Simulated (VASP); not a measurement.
Crystal: InP.

```
In P
1.0
     0.00000    2.95198    2.95198
     2.95198    0.00000    2.95198
     2.95198    2.95198    0.00000
In P
1 1
Cartesian
  0.0000 0.0000 0.0000
  4.4280 4.4280 4.4280
```

* Program: VASP 6.6.1
* Task: relaxation of cell and atoms
* Functional: LDA
* Potentials or basis: VASP PAW LDA potentials, release 64 (In_d, P)
* Cutoff: 600 eV
* k mesh: 10 × 10 × 10
* Occupations: gaussian, width 0.02 eV
* Spin: no spin polarisation

At the start: pressure -2.5 GPa; volume 25.72 Å³/atom.

Q: How do energy, volume and symmetry change on relaxing?

A: Over 6 steps the energy falls by 7.9 meV/atom and the volume is 24.75 Å³/atom (-3.8 %); space group F-43m (No. 216, to 0.1 Å) before and after.

Step by step:
| step | energy change (eV) | largest force (eV/Å) | pressure (GPa) | volume (Å³) |
| --- | --- | --- | --- | --- |
| 1 | 0.0000 | 0.0000 | -2.52 | 51.45 |
| 2 | -0.0110 | 0.0000 | 1.57 | 48.49 |
| 3 | -0.0158 | 0.0000 | -0.02 | 49.51 |
| 4 | -0.0158 | 0.0000 | 0.05 | 49.47 |
| 5 | -0.0158 | 0.0000 | -0.04 | 49.53 |
| 6 | -0.0158 | 0.0000 | 0.01 | 49.50 |

Final structure:
```xyz
2
Lattice="0.0000 2.9142 2.9142 2.9142 0.0000 2.9142 2.9142 2.9142 0.0000" Properties=species:S:1:pos:R:3 pbc="T T T"
In    2.9142    2.9142    0.0000
P     4.3714    4.3714    4.3714
```

Timing: the LDA cell relaxation behind this (2 atoms in its input) took 88 s (wall time) on one MPI rank of virtual AMD Turin. Command: `mpirun -np 1 vasp_std > vasp.out`. The host was shared, so the time is rough.
